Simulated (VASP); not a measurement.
# BP in VASP: relaxation of the atoms with r2SCAN

Aim: the relaxation of the atoms of BP with r2SCAN.

All numbers are computed with VASP 6.6.1; they aren't measurements. Logs are shortened: lines on timing, memory, paths and dates and some standing lists are left out, and cuts for length are marked.

## Step 1: The cell of the first run

The cell holds a slab with vacuum, 6 atoms: a = 3.208 Å, b = 3.208 Å, c = 22.893 Å, α = 90.00°, β = 90.00°, γ = 120.00°.

## Step 2: Relaxation of the atoms, r2SCAN

POSCAR reads:

```
BP
1.0
    3.2078136971      0.0000000000      0.0000000000
   -1.6039068485      2.7780481523      0.0000000000
    0.0000000000      0.0000000000     22.8931300608
P B
3 3
Selective dynamics
Direct
    0.0000000000      0.0000000000      0.3712904254  F F F
    0.3333333333      0.6666666667      0.4856989362  F F F
    0.6666666667      0.3333333333      0.6001074469  T T T
    0.3333333333      0.6666666667      0.3998925531  F F F
    0.6666666667      0.3333333333      0.5143010638  T T T
    0.0000000000      0.0000000000      0.6287095746  T T T
```

INCAR.step1 reads:

```
SYSTEM = BP
PREC = Accurate ; ENCUT = 520
ISMEAR = 0 ; SIGMA = 0.05
LREAL = .FALSE. ; LASPH = .TRUE.
NELM = 80 ; LDIPOL = .TRUE.
IDIPOL = 3 ; DIPOL = 0.5 0.5 0.500
GGA = PE ; ALGO = Normal
EDIFF = 1E-4 ; LWAVE = .TRUE.
LCHARG = .FALSE.
```

INCAR.step2 reads:

```
SYSTEM = BP
PREC = Accurate ; ENCUT = 520
EDIFF = 1E-6 ; ISMEAR = 0
SIGMA = 0.05 ; LREAL = .FALSE.
LASPH = .TRUE. ; NELM = 80
ALGO = Normal ; ISIF = 2
LWAVE = .FALSE. ; LCHARG = .FALSE.
LDIPOL = .TRUE. ; IDIPOL = 3
DIPOL = 0.5 0.5 0.500 ; METAGGA = R2SCAN
LMIXTAU = .TRUE. ; IBRION = 2
NSW = 90 ; EDIFFG = -0.03
ISTART = 1
```

KPOINTS reads:

```
regular mesh
0
G
  9 9 1
  0 0 0
```

Potentials or basis: VASP PAW PBE potentials, release 64 (P, B).

Command:

```
$ cat potpaw_PBE.64/P/POTCAR potpaw_PBE.64/B/POTCAR > POTCAR
$ cp INCAR.step1 INCAR
$ mpirun -np 1 vasp_std > vasp.out
$ cp INCAR.step2 INCAR
$ mpirun -np 1 vasp_std > vasp.out
```

OUTCAR:

```text
SYSTEM = BP
   PREC = Accurate
   ENCUT = 520
   EDIFF = 1E-6
   ISMEAR = 0
   LREAL = .FALSE.
   LASPH = .TRUE.
   NELM = 80
   ISIF = 2
   METAGGA = R2SCAN
   IBRION = 2
   NSW = 90
   EDIFFG = -0.03
   ISTART = 1

 ion  position               nearest neighbor table
   1  0.000  0.000  0.371-   4 1.96   4 1.96   4 1.96
   2  0.333  0.667  0.486-   5 1.96   5 1.96   5 1.96   4 1.96
   3  0.667  0.333  0.600-   6 1.96   6 1.96   6 1.96   5 1.96
   4  0.333  0.667  0.400-   1 1.96   1 1.96   1 1.96   2 1.96
   5  0.667  0.333  0.514-   2 1.96   2 1.96   2 1.96   3 1.96
   6  0.000  0.000  0.629-   3 1.96   3 1.96   3 1.96

  LATTYP: Found a hexagonal cell.
 ALAT       =     3.2078136971
 C/A-ratio  =     7.1366769465

  Lattice vectors:

 A1 = (   3.2078136971,   0.0000000000,   0.0000000000)
 A2 = (  -1.6039068485,   2.7780481523,   0.0000000000)
 A3 = (   0.0000000000,   0.0000000000,  22.8931300608)

Analysis of symmetry for initial positions (statically):
=====================================================================
 Subroutine PRICEL returns:
 Original cell was already a primitive cell.

 Routine SETGRP: Setting up the symmetry group for a
 hexagonal supercell.

 Subroutine GETGRP returns: Found  6 space group operations
 (whereof  6 operations were pure point group operations)
 out of a pool of 24 trial point group operations.

The static configuration has the point symmetry C_3v.

Analysis of symmetry for dynamics (positions and initial velocities):
=====================================================================
 Subroutine PRICEL returns:
 Original cell was already a primitive cell.

 Routine SETGRP: Setting up the symmetry group for a
 hexagonal supercell.

 Subroutine GETGRP returns: Found  6 space group operations
 (whereof  6 operations were pure point group operations)
 out of a pool of 24 trial point group operations.

The dynamic configuration has the point symmetry C_3v.

Analysis of constrained symmetry for selective dynamics:
=====================================================================
 Subroutine PRICEL returns:
 Original cell was already a primitive cell.

 Routine SETGRP: Setting up the symmetry group for a
 hexagonal supercell.

 Subroutine GETGRP returns: Found  6 space group operations
 (whereof  6 operations were pure point group operations)
 out of a pool of 24 trial point group operations.

The constrained configuration has the point symmetry C_3v.

 Subroutine INISYM returns: Found  6 space group operations
 (whereof  6 operations are pure point group operations),
 and found     1 'primitive' translations

----------------------------------------------------------------------------------------

                                     Primitive cell

  volume of cell :     204.0112

  direct lattice vectors                    reciprocal lattice vectors
     3.207813697  0.000000000  0.000000000     0.311738802  0.179982481  0.000000000
    -1.603906849  2.778048152  0.000000000     0.000000000  0.359964963  0.000000000
     0.000000000  0.000000000 22.893130061     0.000000000  0.000000000  0.043681227

  length of vectors
     3.207813697  3.207813697 22.893130061     0.359964963  0.359964963  0.043681227

  position of ions in fractional coordinates (direct lattice)
     0.000000000  0.000000000  0.371290425
     0.333333333  0.666666667  0.485698936
     0.666666667  0.333333333  0.600107447
     0.333333333  0.666666667  0.399892553
     0.666666667  0.333333333  0.514301064
     0.000000000  0.000000000  0.628709575

  ion indices of the primitive-cell ions
   primitive index   ion index
                 1           1
                 2           2
                 3           3
                 4           4
                 5           5
                 6           6

----------------------------------------------------------------------------------------

 KPOINTS: regular mesh

Automatic generation of k-mesh.
 Grid dimensions read from file:
 generate k-points for:    9    9    1

 Generating k-lattice:

  Cartesian coordinates                     Fractional coordinates (reciprocal lattice)
     0.034637645  0.019998053  0.000000000     0.111111111 -0.000000000  0.000000000
     0.000000000  0.039996107  0.000000000     0.000000000  0.111111111  0.000000000
     0.000000000  0.000000000  0.043681227     0.000000000  0.000000000  1.000000000

  Length of vectors
     0.039996107  0.039996107  0.043681227

  Shift w.r.t. Gamma in fractional coordinates (k-lattice)
     0.000000000  0.000000000  0.000000000

 Subroutine IBZKPT returns following result:
 ===========================================

 Found     12 irreducible k-points:

 Following reciprocal coordinates:
            Coordinates               Weight
  0.000000  0.000000  0.000000      1.000000
  0.111111  0.000000  0.000000      6.000000
  0.222222  0.000000  0.000000      6.000000
  0.333333  0.000000  0.000000      6.000000
  0.444444  0.000000  0.000000      6.000000
  0.111111  0.111111  0.000000      6.000000
  0.222222  0.111111  0.000000     12.000000
  0.333333  0.111111  0.000000     12.000000
  0.444444  0.111111  0.000000      6.000000
  0.222222  0.222222  0.000000      6.000000
  0.333333  0.222222  0.000000     12.000000
  0.333333  0.333333  0.000000      2.000000
   k-points           NKPTS =     12   k-points in BZ     NKDIM =     12   number of bands    NBANDS=     16
   number of dos      NEDOS =    301   number of ions     NIONS =      6
   total plane-waves  NPLWV = 103680
   dimension x,y,z NGX =    24 NGY =   24 NGZ =  180
   dimension x,y,z NGXF=    48 NGYF=   48 NGZF=  360
   ions per type =               3   3
   NGX,Y,Z   is equivalent  to a cutoff of  12.44, 12.44, 13.07 a.u.
   NGXF,Y,Z  is equivalent  to a cutoff of  24.88, 24.88, 26.14 a.u.
 SYSTEM =  BP
   PREC   = accura    normal or accurate (medium, high low for compatibility)
   ISTART =      1    job   : 0-new  1-cont  2-samecut
   ICHARG =      0    charge: 1-file 2-atom 10-const
   ISPIN  =      1    spin polarized calculation?
   LNONCOLLINEAR =      F non collinear calculations
   LSORBIT =      F    spin-orbit coupling
   LASPH  =      T    aspherical Exc in radial PAW
   ENCUT  =  520.0 eV  38.22 Ry    6.18 a.u.   5.96  5.96 42.57*2*pi/ulx,y,z
   NELM   =     80;   NELMIN=  2; NELMDL=  0     # of ELM steps
   EDIFF  = 0.1E-05   stopping-criterion for ELM
   LREAL  =      F    real-space projection
   EDIFFG = -.3E-01   stopping-criterion for IOM
   NSW    =     90    number of steps for IOM
   IBRION =      2    ionic relax: 0-MD 1-quasi-New 2-CG
   NFREE  =      1    steps in history (QN), initial steepest desc. (CG)
   ISIF   =      2    stress and relaxation
   ISYM   =      2    0-nonsym 1-usesym 2-fastsym
   POTIM  = 0.5000    time-step for ionic-motion
   TEBEG  =    0.0;   TEEND  =   0.0 temperature during run
   PSTRESS=    0.0 pullay stress
   NELECT =      24.0000    total number of electrons
   NUPDOWN=      -1.0000    fix difference up-down
   EMIN   =  10.00;   EMAX   =-10.00  energy-range for DOS
   EFERMI =   0.00;   METHOD = LEGACY
   ISMEAR =     0;   SIGMA  =   0.05  broadening in eV -4-tet -1-fermi 0-gaus
   EFERMI_NEDOS =   21; number of points for ismear=-14 and -15
   IALGO  =     38    algorithm
   IMIX   =      4    mixing-type and parameters
     AMIX     =   0.40;   BMIX     =  1.00
     AMIX_MAG =   1.60;   BMIX_MAG =  1.00
  volume/ion in A,a.u.               =      34.00       229.46
  Fermi-wavevector in a.u.,A,eV,Ry     =   0.802159  1.515861  8.754796  0.643459
  Thomas-Fermi vector in A             =   1.909784
   LORBIT       =      0    0 simple, 1 ext, 2 COOP (PROOUT), +10 PAW based schemes
   METAGGA = R2SCAN    functional components
   LHFCALC =     F    Hartree Fock is set to
   AEXX    =    0.0000 exact exchange contribution
   IVDW    =     0    specifies the selected vdW correction
   LEPSILON=     F    determine dielectric tensor
   LRPA    =     F    only Hartree local field effects (RPA)
 conjugate gradient relaxation of ions
 non-spin polarized calculation
 Gauss-broadening in eV      SIGMA  =   0.05
  energy-cutoff  :      520.00
  volume of cell :      204.01
 maximum number of plane-waves:      5556
 NGX is ok and might be reduce to    24

 dipolmoment           0.000000      0.000000      0.064086 electrons x Angstroem

--------------------------------------- Ionic step        1  -------------------------------------------

 number of electron      24.0000000 magnetization

 Free energy of the ion-electron system (eV)
  ---------------------------------------------------
  ext. energy  EPLUGINS =         0.00000000
  ---------------------------------------------------
  free energy    TOTEN  =       -48.72651161 eV

  energy without entropy =      -48.72452460  energy(sigma->0) =      -48.72551810

------------------------ aborting loop because EDIFF is reached ----------------------------------------

  FORCE on cell =-STRESS in cart. coord.  units (eV):
  Direction    XX          YY          ZZ          XY          YZ          ZX
  --------------------------------------------------------------------------------------
  -------------------------------------------------------------------------------------
  Total       -1.9873135     -1.9873135     -0.4565482     -0.0000000      0.0000000     -0.0000000
  in kB      -15.6071241    -15.6071241     -3.5854454     -0.0000000      0.0000000     -0.0000000
  external PRESSURE =     -11.5998979 kB  Pullay stress =       0.0000000 kB
[... 265 lines left out ...]
  energy  without entropy=      -49.0734069518  energy(sigma->0) =      -49.07486900

--------------------------------------- Ionic step        8  -------------------------------------------

 number of electron      24.0000001 magnetization

 dipolmoment           0.000000      0.000000     -0.095509 electrons x Angstroem

 Free energy of the ion-electron system (eV)
  ---------------------------------------------------
  ext. energy  EPLUGINS =         0.00000000
  ---------------------------------------------------
  free energy    TOTEN  =       -49.07750275 eV

  energy without entropy =      -49.07452443  energy(sigma->0) =      -49.07601359

 E-fermi :  -0.8908     XC(G=0):  -4.5746

 val. band max:       -0.9759449654   @ k =   0.2222   0.1111   0.0000
 cond. band min:      -0.8650024550   @ k =   0.4444   0.1111   0.0000
 fundamental gap:      0.1109425105
 Fermi energy:        -0.8907959095

 k-point     1 :       0.0000    0.0000    0.0000
  band No.  band energies     occupation
      1     -17.1816      2.00000
      2     -15.8901      2.00000
      3     -13.9330      2.00000
      4      -8.9062      2.00000
      5      -5.8298      2.00000
      6      -3.5960      2.00000
[... 8 lines left out ...]
     15       2.8831      0.00000
     16       3.0338      0.00000
[... 194 lines left out ...]
      2     -12.5591      2.00000
      3     -10.6784      2.00000
      4     -10.5071      2.00000
      5      -9.6171      2.00000
      6      -8.8474      2.00000
[... 8 lines left out ...]
     15       3.4024      0.00000
     16       5.0889      0.00000

------------------------ aborting loop because EDIFF is reached ----------------------------------------

 vacuum level on the upper side and lower side of the slab       (xc-potential included)        -0.934         0.964

  FORCE on cell =-STRESS in cart. coord.  units (eV):
  Direction    XX          YY          ZZ          XY          YZ          ZX
  --------------------------------------------------------------------------------------
  -------------------------------------------------------------------------------------
  Total       -1.2096103     -1.2096103      0.7093931     -0.0000000      0.0000000      0.0000000
  in kB       -9.4995270     -9.4995270      5.5711322     -0.0000000      0.0000000      0.0000000
  external PRESSURE =      -4.4759739 kB  Pullay stress =       0.0000000 kB

 VOLUME and BASIS-vectors are now :
 -----------------------------------------------------------------------------
  energy-cutoff  :      520.00
  volume of cell :      204.01
      direct lattice vectors                 reciprocal lattice vectors
     3.207813697  0.000000000  0.000000000     0.311738802  0.179982481  0.000000000
    -1.603906849  2.778048152  0.000000000     0.000000000  0.359964963  0.000000000
     0.000000000  0.000000000 22.893130061     0.000000000  0.000000000  0.043681227
[... 12 lines left out ...]
  FREE ENERGIE OF THE ION-ELECTRON SYSTEM (eV)
  ---------------------------------------------------
  free  energy   TOTEN  =       -49.0775027498 eV

  energy  without entropy=      -49.0745244292  energy(sigma->0) =      -49.07601359

 reached required accuracy - stopping structural energy minimisation

 vacuum level on the upper side and lower side of the slab         3.423         5.360
```

Wall time 28 min (1 thread of Intel Xeon 8481C, shared host); peak memory 0.36 GiB.

What came out:

```yaml
Free_energy: -49.0775 eV
Energy_gained_by_relaxing: 58.5 meV/atom
Ionic_steps: 8
Band_gap_on_the_k_mesh: zero (filled and empty bands touch)
```

Step by step:
```tsv
step	energy change (eV)	largest force on free atoms (eV/Å)	pressure (GPa)
1	0.0000	2.8564	-1.16
2	-0.3386	0.4011	-0.76
3	-0.3450	0.1378	-0.66
4	-0.3449	0.1682	-0.67
5	-0.3467	0.1286	-0.65
6	-0.3484	0.1249	-0.62
7	-0.3498	0.0901	-0.56
8	-0.3510	0.0211	-0.45
```

Final structure:
```
P B
1.0
     3.20781    0.00000    0.00000
    -1.60391    2.77805    0.00000
     0.00000    0.00000   22.89313
P B
3 3
Cartesian
  0.0000 0.0000 8.5000
  0.0000 1.8520 11.1192
  1.6039 0.9260 13.8571
  0.0000 1.8520 9.1548
  1.6039 0.9260 11.7302
  0.0000 0.0000 14.2102
```

Levels at points of the mesh, in eV from the Fermi level:
```
           k point  band 10  band 11  band 12  band 13  band 14  band 15
(0.00, 0.00, 0.00)    -0.81     0.03     0.03     1.51     3.77     3.77
```

Caveat: the PAW data sets were made with another functional, which shifts forces and pressure a little.

The gap in the log of VASP goes by the Fermi energy; the results here count the filled bands.